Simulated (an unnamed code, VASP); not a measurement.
**W: VASP beside the unnamed code**

```
W
1.0
    -1.59730    1.59730   -1.59730
    -1.59730   -1.59730    1.59730
     0.00000    6.28313    6.28313
W
4
Direct
  0.00000 0.00000 0.88977
  0.50000 0.50000 0.12711
  0.00000 0.00000 0.38133
  0.50000 0.50000 0.63555
```

Alike in both runs: task single point; functional PBEsol; k mesh 18 × 18 × 5; occupations gaussian, width 0.15 eV; no spin polarisation.

|  | VASP | unnamed code |
| --- | --- | --- |
| version | VASP 6.6.1 | unnamed code |
| potentials or method | VASP PAW PBE potentials, release 64 (W_sv) | scalar-relativistic, plane waves, PAW |
| plane-wave cutoff (eV) | 520 | 420 |
| valence electrons in the cell | 56 | 56 |

|  | VASP | unnamed code | unnamed code less VASP |
| --- | --- | --- | --- |
| gap on the k mesh at the Fermi level (eV) | none | none | - |
| pressure (GPa) | -5.4 | -6.0 | -0.57 |
| traceless stress, the component that is largest in VASP (GPa) | 2.47 | 2.43 | -0.045 |
| rms of the force components (eV/Å) | 0.583 | 0.575 | -0.0080 |

VASP's potentials were made for PBE, not for PBEsol. Atom by atom the forces differ by 0.008 eV/Å (rms over components). A gap of «none» marks a metal or a gap that the smearing closes.

Spin-orbit coupling is off throughout.

Run times:

|  | VASP | unnamed code |
| --- | --- | --- |
| wall time | not given | 14 s |
| run on | 1 core | 2 threads |
| processor | Intel Xeon Platinum 8259CL (Skylake/Cascade Lake) | Arm Neoverse V1 |
| launch command | `mpirun -np 1 vasp_std > vasp.out` | `dft run input.yaml --threads 2 --pin off --max-ram 5120MiB --backend cpu --events-out ev --progress --plain --runs-dir out` |

Each run was timed once on a host shared with other jobs, which can slow it. A run may also have computed things that aren't shown. The unnamed code was a development build.
